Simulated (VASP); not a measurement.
LiTa:

```
CELL_PARAMETERS angstrom
3.40500 0.00000 0.00000
0.00000 3.40500 0.00000
0.00000 0.00000 3.40500
ATOMIC_POSITIONS crystal
Ta 0.00000 0.00000 0.00000
Li 0.50000 0.50000 0.50000
```

```yaml
Program: VASP 6.6.1
Task: relaxation of volume and atoms at fixed shape
Functional: PBE
Potentials_or_basis: VASP PAW PBE potentials, release 64 (Ta_pv, Li_sv)
Cutoff: 600 eV
k_mesh: 12 × 12 × 12
Occupations: fermi-dirac, width 0.1 eV
Spin: no spin polarisation
```

At the start: pressure -16.3 GPa; volume 19.74 Å³/atom.

Q: Where does the relaxation end?

A: Over 3 steps the energy falls by 303.3 meV/atom and the volume is 15.02 Å³/atom (-23.9 %); space group Pm-3m (No. 221, to 0.1 Å) before and after.

The path:
```csv
step,energy change (eV),largest force (eV/Å),pressure (GPa),volume (Å³)
1,0.0000,0.0000,-16.35,39.48
2,-0.5943,0.0000,3.94,29.05
3,-0.6066,0.0000,0.11,30.05
```

Final structure:
```
CELL_PARAMETERS angstrom
3.10892 0.00000 0.00000
0.00000 3.10892 0.00000
0.00000 0.00000 3.10892
ATOMIC_POSITIONS crystal
Ta 0.00000 0.00000 0.00000
Li 0.50000 0.50000 0.50000
```

Caveat: the cutoff is under 1.25 times the usual one of these potentials, so pressure, stress and relaxed cells hold a basis-set (Pulay) error; the volume moved by over 15 % at a fixed basis, so the end points are rough.

Timing: the PBE cell relaxation behind this (2 atoms in its input) needed 34 s of wall time on one MPI rank of Intel Xeon 8481C. Command: `mpirun -np 1 vasp_std > vasp.out`. The host was shared with other jobs, which can slow a run.
